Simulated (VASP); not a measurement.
# YbB2 (P6/mmm) in VASP: a series of runs, part 2 of 2

VASP 6.6.1. The steps go on from the part before.

## 3. Single point, PBE (11.12 Å³/atom)

This run uses another cell than the first one, of 11.12 Å³/atom.

INCAR reads:

```
PREC = Accurate ; ENCUT = 520
EDIFF = 1E-7 ; ISMEAR = 0
SIGMA = 0.05 ; LREAL = F
LASPH = T ; NELM = 80
ALGO = Normal ; ISIF = 2
LWAVE = F ; LCHARG = T
GGA = PE ; LELF = T
LVHAR = T ; NBANDS = 22
```

KPOINTS reads:

```
regular mesh
0
Gamma
  12 12 10
```

POSCAR reads:

```
YbB2
1.0
    3.1889395442      0.0000000000      0.0000000000
   -1.5944697721      2.7617026564      0.0000000000
    0.0000000000      0.0000000000      3.7868094782
Yb B
1 2
Direct
    0.0000000000      0.0000000000      0.0000000000
    0.3333333333      0.6666666667      0.5000000000
    0.6666666667      0.3333333333      0.5000000000
```

Potentials or basis: VASP PAW PBE potentials, release 64 (Yb, B).

The run is started by

```console
> cat potpaw_PBE.64/Yb/POTCAR potpaw_PBE.64/B/POTCAR > POTCAR
> mpirun -np 1 vasp_std > vasp.out
```

OUTCAR:

```text
PREC = Accurate
   ENCUT = 520
   EDIFF = 1E-7
   ISMEAR = 0
   LREAL = F
   LASPH = T
   NELM = 80
   ISIF = 2
   GGA = PE

 ion  position               nearest neighbor table
   1  0.000  0.000  0.000-   2 2.64   3 2.64   2 2.64   3 2.64   2 2.64   2 2.64   3 2.64   3 2.64
                             3 2.64   3 2.64   2 2.64   2 2.64
   2  0.333  0.667  0.500-   3 1.84   3 1.84   3 1.84   1 2.64   1 2.64   1 2.64   1 2.64   1 2.64
                             1 2.64
   3  0.667  0.333  0.500-   2 1.84   2 1.84   2 1.84   1 2.64   1 2.64   1 2.64   1 2.64   1 2.64
                             1 2.64

  LATTYP: Found a hexagonal cell.
 ALAT       =     3.1889395442
 C/A-ratio  =     1.1874823670

  Lattice vectors:

 A1 = (   3.1889395442,   0.0000000000,   0.0000000000)
 A2 = (  -1.5944697721,   2.7617026564,   0.0000000000)
 A3 = (   0.0000000000,   0.0000000000,   3.7868094782)

Analysis of symmetry for initial positions (statically):
=====================================================================
 Subroutine PRICEL returns:
 Original cell was already a primitive cell.

 Routine SETGRP: Setting up the symmetry group for a
 hexagonal supercell.

 Subroutine GETGRP returns: Found 24 space group operations
 (whereof 24 operations were pure point group operations)
 out of a pool of 24 trial point group operations.

The static configuration has the point symmetry D_6h.

Analysis of symmetry for dynamics (positions and initial velocities):
=====================================================================
 Subroutine PRICEL returns:
 Original cell was already a primitive cell.

 Routine SETGRP: Setting up the symmetry group for a
 hexagonal supercell.

 Subroutine GETGRP returns: Found 24 space group operations
 (whereof 24 operations were pure point group operations)
 out of a pool of 24 trial point group operations.

The dynamic configuration has the point symmetry D_6h.

 Subroutine INISYM returns: Found 24 space group operations
 (whereof 24 operations are pure point group operations),
 and found     1 'primitive' translations

----------------------------------------------------------------------------------------

                                     Primitive cell

  volume of cell :      33.3501

  direct lattice vectors                    reciprocal lattice vectors
     3.188939544  0.000000000  0.000000000     0.313583869  0.181047731  0.000000000
    -1.594469772  2.761702656  0.000000000     0.000000000  0.362095462  0.000000000
     0.000000000  0.000000000  3.786809478     0.000000000  0.000000000  0.264074548

  length of vectors
     3.188939544  3.188939544  3.786809478     0.362095462  0.362095462  0.264074548

  position of ions in fractional coordinates (direct lattice)
     0.000000000  0.000000000  0.000000000
     0.333333333  0.666666667  0.500000000
     0.666666667  0.333333333  0.500000000

  ion indices of the primitive-cell ions
   primitive index   ion index
                 1           1
                 2           2
                 3           3

----------------------------------------------------------------------------------------

 KPOINTS: regular mesh

Automatic generation of k-mesh.
 Grid dimensions read from file:
 generate k-points for:   12   12   10

 Generating k-lattice:

  Cartesian coordinates                     Fractional coordinates (reciprocal lattice)
     0.026131989  0.015087311  0.000000000     0.083333333  0.000000000  0.000000000
     0.000000000  0.030174622  0.000000000     0.000000000  0.083333333  0.000000000
     0.000000000  0.000000000  0.026407455     0.000000000  0.000000000  0.100000000

  Length of vectors
     0.030174622  0.030174622  0.026407455

  Shift w.r.t. Gamma in fractional coordinates (k-lattice)
     0.000000000  0.000000000  0.000000000

 Subroutine IBZKPT returns following result:
 ===========================================

 Found    114 irreducible k-points:

 Following reciprocal coordinates:
            Coordinates               Weight
  0.000000  0.000000  0.000000      1.000000
  0.083333  0.000000  0.000000      6.000000
  0.166667  0.000000  0.000000      6.000000
  0.250000 -0.000000  0.000000      6.000000
  0.333333  0.000000  0.000000      6.000000
  0.416667  0.000000  0.000000      6.000000
[... 16 lines left out ...]
  0.250000 -0.000000  0.100000     12.000000
  0.333333  0.000000  0.100000     12.000000
 [... further k-points ...]
   k-points           NKPTS =    114   k-points in BZ     NKDIM =    114   number of bands    NBANDS=     22
   number of dos      NEDOS =    301   number of ions     NIONS =      3
   total plane-waves  NPLWV =  16128
   dimension x,y,z NGX =    24 NGY =   24 NGZ =   28
   dimension x,y,z NGXF=    48 NGYF=   48 NGZF=   56
   ions per type =               1   2
   NGX,Y,Z   is equivalent  to a cutoff of  12.51, 12.51, 12.29 a.u.
   NGXF,Y,Z  is equivalent  to a cutoff of  25.02, 25.02, 24.58 a.u.
 SYSTEM =  unknown system
   PREC   = accura    normal or accurate (medium, high low for compatibility)
   ISTART =      0    job   : 0-new  1-cont  2-samecut
   ICHARG =      2    charge: 1-file 2-atom 10-const
   ISPIN  =      1    spin polarized calculation?
   LNONCOLLINEAR =      F non collinear calculations
   LSORBIT =      F    spin-orbit coupling
   LASPH  =      T    aspherical Exc in radial PAW
   ENCUT  =  520.0 eV  38.22 Ry    6.18 a.u.   5.93  5.93  7.04*2*pi/ulx,y,z
   NELM   =     80;   NELMIN=  2; NELMDL= -5     # of ELM steps
   EDIFF  = 0.1E-06   stopping-criterion for ELM
   LREAL  =      F    real-space projection
   EDIFFG = 0.1E-05   stopping-criterion for IOM
   NSW    =      0    number of steps for IOM
   IBRION =     -1    ionic relax: 0-MD 1-quasi-New 2-CG
   NFREE  =      0    steps in history (QN), initial steepest desc. (CG)
   ISIF   =      2    stress and relaxation
   ISYM   =      2    0-nonsym 1-usesym 2-fastsym
   POTIM  = 0.5000    time-step for ionic-motion
   TEBEG  =    0.0;   TEEND  =   0.0 temperature during run
   PSTRESS=    0.0 pullay stress
   NELECT =      30.0000    total number of electrons
   NUPDOWN=      -1.0000    fix difference up-down
   EMIN   =  10.00;   EMAX   =-10.00  energy-range for DOS
   EFERMI =   0.00;   METHOD = LEGACY
   ISMEAR =     0;   SIGMA  =   0.05  broadening in eV -4-tet -1-fermi 0-gaus
   EFERMI_NEDOS =   21; number of points for ismear=-14 and -15
   IALGO  =     38    algorithm
   IMIX   =      4    mixing-type and parameters
     AMIX     =   0.40;   BMIX     =  1.00
     AMIX_MAG =   1.60;   BMIX_MAG =  1.00
  volume/ion in A,a.u.               =      11.12        75.02
  Fermi-wavevector in a.u.,A,eV,Ry     =   1.580337  2.986404 33.980073  2.497465
  Thomas-Fermi vector in A             =   2.680580
   LORBIT       =      0    0 simple, 1 ext, 2 COOP (PROOUT), +10 PAW based schemes
   GGA     = PE    functional components
   LHFCALC =     F    Hartree Fock is set to
   AEXX    =    0.0000 exact exchange contribution
   IVDW    =     0    specifies the selected vdW correction
   LEPSILON=     F    determine dielectric tensor
   LRPA    =     F    only Hartree local field effects (RPA)
 non-spin polarized calculation
 Gauss-broadening in eV      SIGMA  =   0.05
  energy-cutoff  :      520.00
  volume of cell :       33.35
 maximum number of plane-waves:       912
 NGX is ok and might be reduce to    24
   NGX = 11   NGY = 11   NGZ = 15

 number of electron      29.9999991 magnetization

 Free energy of the ion-electron system (eV)
  ---------------------------------------------------
  ext. energy  EPLUGINS =         0.00000000
  ---------------------------------------------------
  free energy    TOTEN  =       -18.10495663 eV

  energy without entropy =      -18.10037887  energy(sigma->0) =      -18.10266775

 E-fermi :   4.2261     XC(G=0): -12.4256

 val. band max:        4.2239282464   @ k =   0.1667   0.0000   0.1000
 cond. band min:       4.2334599329   @ k =   0.5000  -0.0000   0.1000
 fundamental gap:      0.0095316865
 Fermi energy:         4.2261299785

 k-point     1 :       0.0000    0.0000    0.0000
  band No.  band energies     occupation
      1     -46.6194      2.00000
      2     -18.8386      2.00000
      3     -18.4018      2.00000
      4     -18.4018      2.00000
      5      -7.0342      2.00000
      6       2.5951      2.00000
[... 574 lines left out ...]
      6      -0.4730      2.00000
[... 14 lines left out ...]
     21      12.4260      0.00000
     22      14.8876      0.00000

 [... further k-points ...]

------------------------ aborting loop because EDIFF is reached ----------------------------------------

  FORCE on cell =-STRESS in cart. coord.  units (eV):
  Direction    XX          YY          ZZ          XY          YZ          ZX
  --------------------------------------------------------------------------------------
  -------------------------------------------------------------------------------------
  Total        1.4228137      1.4228137      1.4678891      0.0000000     -0.0000000      0.0000000
  in kB       68.3536896     68.3536896     70.5191642      0.0000000     -0.0000000      0.0000000
  external PRESSURE =      69.0755145 kB  Pullay stress =       0.0000000 kB

 VOLUME and BASIS-vectors are now :
 -----------------------------------------------------------------------------
  energy-cutoff  :      520.00
  volume of cell :       33.35
      direct lattice vectors                 reciprocal lattice vectors
     3.188939544  0.000000000  0.000000000     0.313583869  0.181047731  0.000000000
    -1.594469772  2.761702656  0.000000000     0.000000000  0.362095462  0.000000000
     0.000000000  0.000000000  3.786809478     0.000000000  0.000000000  0.264074548

 POSITION                                       TOTAL-FORCE (eV/Angst)
 -----------------------------------------------------------------------------------
      0.00000      0.00000      0.00000        -0.000000      0.000000      0.000000
     -0.00000      1.84114      1.89340        -0.000000      0.000000      0.000000
      1.59447      0.92057      1.89340         0.000000      0.000000      0.000000
 -----------------------------------------------------------------------------------
    total drift:                               -0.000000      0.000000     -0.000000

  FREE ENERGIE OF THE ION-ELECTRON SYSTEM (eV)
  ---------------------------------------------------
  free  energy   TOTEN  =       -18.1049566263 eV

  energy  without entropy=      -18.1003788723  energy(sigma->0) =      -18.10266775
```

Wall time 2.6 min (1 thread of AMD EPYC 9R45 (Zen 5), shared host); peak memory 0.19 GiB.

Results:

```
Free energy            : -18.1050 eV
Pressure               : 6.9 GPa
Band gap on the k mesh : zero (bands 15 and 16 overlap by 1.34 eV)
```

Stress tensor (GPa, compression positive):
```
6.84 0.00 0.00
0.00 6.84 0.00
0.00 0.00 7.05
```

Levels at points of the mesh, in eV from the Fermi level:
```
           k point  band 12  band 13  band 14  band 15  band 16  band 17  band 18  band 19
(0.00, 0.00, 0.00)    -0.39    -0.37    -0.37    -0.34     0.08     6.67     6.67     6.83
(0.50, 0.00, 0.00)    -0.37    -0.34    -0.27     0.02     0.07     3.71     5.97     7.20
(0.00, 0.00, 0.50)    -0.31    -0.31     1.04     1.04     3.68     3.68     4.04     4.16
(0.50, 0.00, 0.50)    -0.45    -0.38    -0.32    -0.28    -0.02     5.76     6.47     8.79
```

Caveat: the cell stands under pressure; spin-orbit coupling is left out, which moves the levels of the heavy elements.

## 4. Single point, PBE (11.35 Å³/atom)

This run uses another cell than the first one, of 11.35 Å³/atom.

INCAR reads:

```
SYSTEM = YbB2
PREC = Accurate
ENCUT = 520
EDIFF = 1E-6
ISMEAR = 0
SIGMA = 0.05
LREAL = .False.
LASPH = .True.
NELM = 80
ALGO = Normal
ISIF = 2
LWAVE = .False.
LCHARG = .False.
GGA = PE
NBANDS = 22
```

KPOINTS reads:

```
regular mesh
0
Gamma
  12 12 10
  0 0 0
```

POSCAR reads:

```
YbB2
1.0
    3.2097037870      0.0000000000      0.0000000000
   -1.6048518935      2.7796850181      0.0000000000
    0.0000000000      0.0000000000      3.8158470691
Yb B
1 2
Direct
    0.0000000000      0.0000000000      0.0000000000
    0.3333333333      0.6666666667      0.5000000000
    0.6666666667      0.3333333333      0.5000000000
```

The run is started by

```console
> cat potpaw_PBE.64/Yb/POTCAR potpaw_PBE.64/B/POTCAR > POTCAR
> mpirun -np 1 vasp_std > vasp.out
```

Wall time 2.9 min (1 thread of AMD EPYC 9R45 (Zen 5), shared host); peak memory 0.2 GiB.

Results (log left out):

* Free energy: -18.1273 eV
* Pressure: 3.2 GPa
* Band gap on the k mesh: zero (bands 15 and 16 overlap by 1.30 eV)

Stress tensor (GPa, compression positive):
```
3.15 0.00 0.00
0.00 3.15 0.00
0.00 0.00 3.35
```

Levels at points of the mesh, in eV from the Fermi level:
```csv
k point,band 13,band 14,band 15,band 16,band 17,band 18
"(0.00, 0.00, 0.00)",-0.35,-0.35,-0.33,0.07,6.57,6.57
"(0.50, 0.00, 0.00)",-0.32,-0.26,0.07,0.07,3.64,5.91
"(0.00, 0.00, 0.50)",-0.30,1.02,1.02,3.66,3.66,3.99
"(0.50, 0.00, 0.50)",-0.37,-0.31,-0.27,-0.05,5.63,6.37
```

Caveat: the cell stands under pressure; spin-orbit coupling is left out, which moves the levels of the heavy elements. Spin polarisation is off, so any magnetic state and its effect on volume and gap are missing.

## 5. Overview

| cell | gap on the mesh (eV) | pressure (GPa) |
| --- | --- | --- |
| a = 3.173, b = 3.173, c = 3.765 Å, angles 90.0, 90.0, 120.0°, 3 atoms | none | 9.9 |
| a = 3.189, b = 3.189, c = 3.787 Å, angles 90.0, 90.0, 120.0°, 3 atoms | none | 6.9 |
| a = 3.210, b = 3.210, c = 3.816 Å, angles 90.0, 90.0, 120.0°, 3 atoms | none | 3.2 |

Alike in all rows: task single point; level PBE; potentials or basis VASP PAW PBE potentials, release 64 (Yb, B); no spin polarisation; k mesh 12 × 12 × 10; cutoff (eV) 520; smearing gaussian 0.05 eV.

Caveats: the cell stands under pressure; spin-orbit coupling is left out, which moves the levels of the heavy elements.

Absolute energies hang on the potentials; compare differences alone.
